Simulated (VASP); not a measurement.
# PrMo2 (P4/mmm) in VASP: notebook, part 2 of 2

VASP 6.6.1. Earlier steps stand in the parts before.

## (4) Relaxation of cell and atoms, PBE

Input file INCAR:

```
ALGO = Normal
EDIFF = 1E-7
EDIFFG = -0.04
ENCUT = 500
GGA = PE
GGA_COMPAT = False
IBRION = 2
ISIF = 3
ISMEAR = 0
LASPH = True
LCHARG = False
LMAXMIX = 6
LREAL = False
LWAVE = False
NELM = 200
NELMIN = 4
NSW = 90
PREC = Accurate
SIGMA = 0.1
```

Input file KPOINTS:

```
k-points
0
Gamma
  6 6 4
```

Input file POSCAR:

```
PrMo2
1.0
    3.1182593300      0.0000000000      0.0000000000
    0.0000000000      3.1182593300      0.0000000000
    0.0000000000      0.0000000000      5.9409720900
Pr Mo
1 2
Direct
    0.0000000000      0.0000000000      0.0000000000
    0.5000000000      0.5000000000      0.7286017500
    0.5000000000      0.5000000000      0.2713982500
```

Potentials or basis: VASP PAW PBE potentials, release 64 (Pr_3, Mo_sv), 4f in core.

Launch:

```bash
$ cat potpaw_PBE.64/Pr_3/POTCAR potpaw_PBE.64/Mo_sv/POTCAR > POTCAR
$ mpirun -np 1 vasp_std > vasp.out
```

OUTCAR:

```text
EDIFF = 1E-7
   EDIFFG = -0.04
   ENCUT = 500
   GGA = PE
   IBRION = 2
   ISIF = 3
   ISMEAR = 0
   LASPH = True
   LREAL = False
   NELM = 200
   NELMIN = 4
   NSW = 90
   PREC = Accurate

 ion  position               nearest neighbor table
   1  0.000  0.000  0.000-   2 2.73   3 2.73   2 2.73   3 2.73   2 2.73   3 2.73   2 2.73   3 2.73

   2  0.500  0.500  0.729-   3 2.72   1 2.73   1 2.73   1 2.73   1 2.73   3 3.22
   3  0.500  0.500  0.271-   2 2.72   1 2.73   1 2.73   1 2.73   1 2.73   2 3.22

  LATTYP: Found a simple tetragonal cell.
 ALAT       =     3.1182593300
 C/A-ratio  =     1.9052206572

  Lattice vectors:

 A1 = (   3.1182593300,   0.0000000000,   0.0000000000)
 A2 = (   0.0000000000,   3.1182593300,   0.0000000000)
 A3 = (   0.0000000000,   0.0000000000,   5.9409720900)

Analysis of symmetry for initial positions (statically):
=====================================================================
 Subroutine PRICEL returns:
 Original cell was already a primitive cell.

 Routine SETGRP: Setting up the symmetry group for a
 simple tetragonal supercell.

 Subroutine GETGRP returns: Found 16 space group operations
 (whereof 16 operations were pure point group operations)
 out of a pool of 16 trial point group operations.

The static configuration has the point symmetry D_4h.

Analysis of symmetry for dynamics (positions and initial velocities):
=====================================================================
 Subroutine PRICEL returns:
 Original cell was already a primitive cell.

 Routine SETGRP: Setting up the symmetry group for a
 simple tetragonal supercell.

 Subroutine GETGRP returns: Found 16 space group operations
 (whereof 16 operations were pure point group operations)
 out of a pool of 16 trial point group operations.

The dynamic configuration has the point symmetry D_4h.

 Subroutine INISYM returns: Found 16 space group operations
 (whereof 16 operations are pure point group operations),
 and found     1 'primitive' translations

----------------------------------------------------------------------------------------

                                     Primitive cell

  volume of cell :      57.7673

  direct lattice vectors                    reciprocal lattice vectors
     3.118259330  0.000000000  0.000000000     0.320691737  0.000000000  0.000000000
     0.000000000  3.118259330  0.000000000     0.000000000  0.320691737  0.000000000
     0.000000000  0.000000000  5.940972090     0.000000000  0.000000000  0.168322622

  length of vectors
     3.118259330  3.118259330  5.940972090     0.320691737  0.320691737  0.168322622

  position of ions in fractional coordinates (direct lattice)
     0.000000000  0.000000000  0.000000000
     0.500000000  0.500000000  0.728601750
     0.500000000  0.500000000  0.271398250

  ion indices of the primitive-cell ions
   primitive index   ion index
                 1           1
                 2           2
                 3           3

----------------------------------------------------------------------------------------

 KPOINTS: k-points

[... 54 lines left out ...]
   ions per type =               1   2
   NGX,Y,Z   is equivalent  to a cutoff of  12.80, 12.80, 13.43 a.u.
   NGXF,Y,Z  is equivalent  to a cutoff of  25.59, 25.59, 26.86 a.u.
 SYSTEM =  unknown system
   PREC   = accura    normal or accurate (medium, high low for compatibility)
   ISTART =      0    job   : 0-new  1-cont  2-samecut
   ICHARG =      2    charge: 1-file 2-atom 10-const
   ISPIN  =      1    spin polarized calculation?
   LNONCOLLINEAR =      F non collinear calculations
   LSORBIT =      F    spin-orbit coupling
   LASPH  =      T    aspherical Exc in radial PAW
   ENCUT  =  500.0 eV  36.75 Ry    6.06 a.u.   5.69  5.69 10.83*2*pi/ulx,y,z
   NELM   =    200;   NELMIN=  4; NELMDL= -5     # of ELM steps
   EDIFF  = 0.1E-06   stopping-criterion for ELM
   LREAL  =      F    real-space projection
   EDIFFG = -.4E-01   stopping-criterion for IOM
   NSW    =     90    number of steps for IOM
   IBRION =      2    ionic relax: 0-MD 1-quasi-New 2-CG
   NFREE  =      1    steps in history (QN), initial steepest desc. (CG)
   ISIF   =      3    stress and relaxation
   ISYM   =      2    0-nonsym 1-usesym 2-fastsym
   POTIM  = 0.5000    time-step for ionic-motion
   TEBEG  =    0.0;   TEEND  =   0.0 temperature during run
   PSTRESS=    0.0 pullay stress
   NELECT =      39.0000    total number of electrons
   NUPDOWN=      -1.0000    fix difference up-down
   EMIN   =  10.00;   EMAX   =-10.00  energy-range for DOS
   EFERMI =   0.00;   METHOD = LEGACY
   ISMEAR =     0;   SIGMA  =   0.10  broadening in eV -4-tet -1-fermi 0-gaus
   EFERMI_NEDOS =   21; number of points for ismear=-14 and -15
   IALGO  =     38    algorithm
   IMIX   =      4    mixing-type and parameters
     AMIX     =   0.40;   BMIX     =  1.00
     AMIX_MAG =   1.60;   BMIX_MAG =  1.00
  volume/ion in A,a.u.               =      19.26       129.94
  Fermi-wavevector in a.u.,A,eV,Ry     =   1.436159  2.713946 28.062714  2.062551
  Thomas-Fermi vector in A             =   2.555378
   LORBIT       =      0    0 simple, 1 ext, 2 COOP (PROOUT), +10 PAW based schemes
   GGA     = PE    functional components
   LHFCALC =     F    Hartree Fock is set to
   AEXX    =    0.0000 exact exchange contribution
   IVDW    =     0    specifies the selected vdW correction
   LEPSILON=     F    determine dielectric tensor
   LRPA    =     F    only Hartree local field effects (RPA)
 conjugate gradient relaxation of ions
 non-spin polarized calculation
 Gauss-broadening in eV      SIGMA  =   0.10
  energy-cutoff  :      500.00
  volume of cell :       57.77
 maximum number of plane-waves:      1481
 NGX is ok and might be reduce to    24

--------------------------------------- Ionic step        1  -------------------------------------------

 number of electron      38.9999998 magnetization

 Free energy of the ion-electron system (eV)
  ---------------------------------------------------
  ext. energy  EPLUGINS =         0.00000000
  ---------------------------------------------------
  free energy    TOTEN  =       -20.47884480 eV

  energy without entropy =      -20.46384515  energy(sigma->0) =      -20.47134498

------------------------ aborting loop because EDIFF is reached ----------------------------------------

  FORCE on cell =-STRESS in cart. coord.  units (eV):
  Direction    XX          YY          ZZ          XY          YZ          ZX
  --------------------------------------------------------------------------------------
  -------------------------------------------------------------------------------------
  Total       10.5651862     10.5651862      0.7664193      0.0000000      0.0000000     -0.0000000
  in kB      293.0257364    293.0257364     21.2566619      0.0000000      0.0000000     -0.0000000
  external PRESSURE =     202.4360449 kB  Pullay stress =       0.0000000 kB
[... 92 lines left out ...]
  FREE ENERGIE OF THE ION-ELECTRON SYSTEM (eV)
  ---------------------------------------------------
  free  energy   TOTEN  =       -21.9865199871 eV

  energy  without entropy=      -21.9543357466  energy(sigma->0) =      -21.97042787

[... ionic steps 4 to 20 ...]

--------------------------------------- Ionic step       21  -------------------------------------------

 number of electron      39.0000000 magnetization

------------------------ aborting loop because EDIFF is reached ----------------------------------------
[... 69 lines left out ...]
--------------------------------------- Ionic step       23  -------------------------------------------

 number of electron      39.0000000 magnetization

 Free energy of the ion-electron system (eV)
  ---------------------------------------------------
  ext. energy  EPLUGINS =         0.00000000
  ---------------------------------------------------
  free energy    TOTEN  =       -23.34560059 eV

  energy without entropy =      -23.33008164  energy(sigma->0) =      -23.33784112

 E-fermi :   7.3126     XC(G=0): -11.4890

 val. band max:        7.2691895614   @ k =   0.3333   0.3333   0.5000
 cond. band min:       7.3218130961   @ k =   0.3333   0.0000   0.0000
 fundamental gap:      0.0526235346
 Fermi energy:         7.3126469446

 k-point     1 :       0.0000    0.0000    0.0000
  band No.  band energies     occupation
      1     -53.4953      2.00000
      2     -52.9894      2.00000
      3     -28.9570      2.00000
      4     -28.5325      2.00000
      5     -27.3178      2.00000
      6     -27.3178      2.00000
[... 613 lines left out ...]
     22       8.3300      0.00000
     23       8.5422      0.00000

 [... further k-points ...]
[... 5 lines left out ...]
  --------------------------------------------------------------------------------------
  -------------------------------------------------------------------------------------
  Total        0.0630842      0.0630842     -0.1006446      0.0000000     -0.0000000     -0.0000000
  in kB        1.5180448      1.5180448     -2.4218894      0.0000000     -0.0000000     -0.0000000
  external PRESSURE =       0.2047334 kB  Pullay stress =       0.0000000 kB
[... 18 lines left out ...]
  FREE ENERGIE OF THE ION-ELECTRON SYSTEM (eV)
  ---------------------------------------------------
  free  energy   TOTEN  =       -23.3456005948 eV

  energy  without entropy=      -23.3300816400  energy(sigma->0) =      -23.33784112

 reached required accuracy - stopping structural energy minimisation
```

Wall time 13 min (1 thread of AMD EPYC 7R43 (Zen 3), shared host); peak memory 0.16 GiB.

Results:

| Property | Result |
| --- | --- |
| Free energy | -23.3456 eV |
| Relaxed volume | 22.19 Å³/atom |
| Relaxed cell | a = 3.013 Å, b = 3.013 Å, c = 7.336 Å, α = 90.00°, β = 90.00°, γ = 90.00° |
| Space group after relaxing (to 0.1 Å) | P4/mmm (No. 123) |
| Energy gained by relaxing | 955.6 meV/atom |
| Ionic steps | 23 |
| Pressure after relaxing | 0.0 GPa |
| Largest force after relaxing | 0.024 eV/Å |
| Band gap on the k mesh | zero (an odd number of electrons rules out a gap without spin polarisation) |

Forces on the atoms (eV/Å):
```
Pr   0.000  0.000  0.000
Mo   0.000  0.000  0.024
Mo   0.000  0.000 -0.024
```

Stress tensor (GPa, compression positive):
```
 0.15  0.00  0.00
 0.00  0.15  0.00
 0.00  0.00 -0.24
```

Step by step:
| step | energy change (eV) | largest force (eV/Å) | pressure (GPa) | volume (Å³) |
| --- | --- | --- | --- | --- |
| 1 | 0.0000 | 3.6931 | 20.24 | 57.77 |
| 2 | -1.4508 | 2.2771 | -10.22 | 80.04 |
| 3 | -1.5077 | 2.2178 | -7.48 | 73.94 |
| 4 | -1.5642 | 4.1633 | 11.51 | 68.32 |
| 5 | -1.9335 | 0.7007 | -0.22 | 70.60 |
| 6 | -1.9362 | 0.5668 | 0.29 | 70.46 |
| 7 | -1.9368 | 0.4313 | 0.78 | 70.34 |
| 8 | -1.9784 | 0.1876 | 0.87 | 71.03 |
| 9 | -2.0371 | 1.4135 | 2.21 | 73.08 |
| 10 | -2.0432 | 1.4170 | 2.14 | 73.20 |
| 11 | -2.0617 | 1.4270 | 1.95 | 73.54 |
| 12 | -2.0998 | 1.4504 | 1.55 | 74.22 |
| 13 | -2.1689 | 1.6132 | 0.57 | 75.55 |
| 14 | -2.2161 | 2.3741 | -1.16 | 78.11 |
| 15 | -2.3013 | 1.6894 | -3.07 | 78.54 |
| 16 | -2.4052 | 0.2434 | -7.59 | 79.60 |
| 17 | -2.4936 | 0.2647 | -7.07 | 77.99 |
| 18 | -2.7173 | 0.2538 | -4.92 | 73.20 |
| 19 | -2.8229 | 0.0551 | 3.34 | 63.84 |
| 20 | -2.8616 | 0.1553 | -0.95 | 67.70 |
| 21 | -2.8667 | 0.0904 | -0.04 | 66.74 |
| 22 | -2.8665 | 0.0741 | 0.22 | 66.49 |
| 23 | -2.8668 | 0.0236 | 0.02 | 66.58 |

Final structure:
```yaml
crystal:
  lattice:
    - [3.01267, 0.00000, 0.00000]
    - [0.00000, 3.01267, 0.00000]
    - [0.00000, 0.00000, 7.33574]
  atoms:
    - { symbol: Pr, position: [0.00000, 0.00000, 0.00000] }
    - { symbol: Mo, position: [0.50000, 0.50000, 0.65001] }
    - { symbol: Mo, position: [0.50000, 0.50000, 0.34999] }
```

Caveat: the volume moved by over 15 % at a fixed basis, so the end points are rough; spin-orbit coupling is left out, which moves the levels of the heavy elements; the 4f electrons are frozen in the core, so they carry no moment and show no levels.

## (5) Single point, PBE, collinear spin

This run uses another cell than the first one, of 22.24 Å³/atom.

Input file INCAR:

```
ALGO = Normal
EDIFF = 1E-6
ENCUT = 500
GGA = PE
GGA_COMPAT = False
ISIF = 2
ISMEAR = 0
ISPIN = 2
LASPH = True
LCHARG = True
LELF = True
LMAXMIX = 6
LORBIT = 11
LREAL = False
LVHAR = True
LWAVE = False
MAGMOM = 0 1 1
NBANDS = 30
NELM = 200
PREC = Accurate
SIGMA = 0.1
```

KPOINTS is that of step 4.

Input file POSCAR:

```
PrMo2
1.0
    3.0189133881      0.0000000000      0.0000000000
    0.0000000000      3.0189133881      0.0000000000
    0.0000000000      0.0000000000      7.3208691409
Pr Mo
1 2
Direct
    0.0000000000      0.0000000000      0.0000000000
    0.5000000000      0.5000000000      0.6492742204
    0.5000000000      0.5000000000      0.3507257796
```

Launch:

```bash
$ cat potpaw_PBE.64/Pr_3/POTCAR potpaw_PBE.64/Mo_sv/POTCAR > POTCAR
$ mpirun -np 1 vasp_std > vasp.out
```

Wall time 2.1 min (1 thread of AMD EPYC 7R43 (Zen 3), shared host); peak memory 0.21 GiB.

It converged, with:

```yaml
Free_energy: -23.3622 eV
Pressure: 0.5 GPa
Largest_force: 0.281 eV/Å
Net_moment: 0.00 μB per cell
Valence_electrons_inside_the_program's_atomic_spheres: Pr 9.08; Mo 12.52
```

Forces on the atoms (eV/Å):
```
Pr   0.000  0.000  0.000
Mo   0.000  0.000  0.281
Mo   0.000  0.000 -0.281
```

Stress tensor (GPa, compression positive):
```
0.02 0.00 0.00
0.00 0.02 0.00
0.00 0.00 1.59
```

Levels at points of the mesh, in eV from the Fermi level:
Spin up:
```tsv
k point	band 18	band 19	band 20	band 21	band 22	band 23
(0.00, 0.00, 0.00)	-1.02	-0.73	-0.73	-0.33	1.39	1.86
(0.50, 0.00, 0.00)	-0.56	-0.19	0.19	0.27	0.31	1.11
(0.50, 0.50, 0.00)	-1.37	-1.37	-0.26	3.16	3.16	3.80
(0.00, 0.00, 0.50)	-1.92	-0.86	-0.86	-0.58	1.92	1.99
(0.50, 0.00, 0.50)	-0.48	0.11	0.34	0.84	1.03	1.23
(0.50, 0.50, 0.50)	-1.62	0.65	0.65	0.99	0.99	3.16
```
Spin down:
```csv
k point,band 16,band 17,band 18,band 19,band 20,band 21,band 22,band 23,band 24,band 25
"(0.00, 0.00, 0.00)",-2.19,-1.38,-1.01,-0.73,-0.73,-0.33,1.39,1.86,1.91,2.50
"(0.50, 0.00, 0.00)",-1.86,-0.66,-0.56,-0.19,0.19,0.28,0.31,1.11,3.34,3.82
"(0.50, 0.50, 0.00)",-2.82,-1.44,-1.37,-1.37,-0.26,3.16,3.16,3.80,4.16,4.16
"(0.00, 0.00, 0.50)",-2.09,-2.05,-1.92,-0.86,-0.86,-0.58,1.92,1.99,2.67,3.13
"(0.50, 0.00, 0.50)",-1.50,-1.06,-0.48,0.11,0.34,0.84,1.03,1.23,1.92,2.51
"(0.50, 0.50, 0.50)",-3.13,-1.93,-1.62,0.65,0.65,0.99,0.99,3.16,3.80,5.13
```

Caveat: the magnetic or orbital state may not be the lowest; the moments typed at the start vanished in this run; spin-orbit coupling is left out, which moves the levels of the heavy elements; the 4f electrons are frozen in the core, so they carry no moment and show no levels.

## (6) Overview

```csv
task,spin,cell,gap on the mesh (eV),pressure (GPa),largest force (eV/Å)
single point,off,"a = 3.118, b = 3.118, c = 5.941 Å, 3 atoms, atomic positions A",none,20.2,3.69
single point,off,"a = 3.019, b = 3.019, c = 7.321 Å, 3 atoms, atomic positions B",none,0.5,0.28
relaxation of cell and atoms,off,"relaxed from a = 3.118, b = 3.118, c = 5.941 Å, 3 atoms, atomic positions A",none,0.0,0.02
single point,collinear,"a = 3.019, b = 3.019, c = 7.321 Å, 3 atoms, atomic positions B",none,0.5,0.28
```

Alike in all rows: level PBE; potentials or basis VASP PAW PBE potentials, release 64 (Pr_3, Mo_sv), 4f in core; k mesh 6 × 6 × 4; cutoff (eV) 500; smearing gaussian 0.1 eV.

Caveats: spin-orbit coupling is left out, which moves the levels of the heavy elements; the 4f electrons are frozen in the core, so they carry no moment and show no levels; the stress differs along the axes, from 2 to 29 GPa (at least some runs); forces of over 1 eV/Å act on the atoms, so gaps and moduli don't describe the material at rest (at least some runs); the volume moved by over 15 % at a fixed basis, so the end points are rough (at least some runs); the magnetic or orbital state may not be the lowest (at least some runs); the moments typed at the start vanished in this run (at least some runs).

Total energies depend on the potentials used, so only differences within one code and one set of settings carry meaning.

The gap in the log of VASP goes by the Fermi energy; the results here count the filled bands.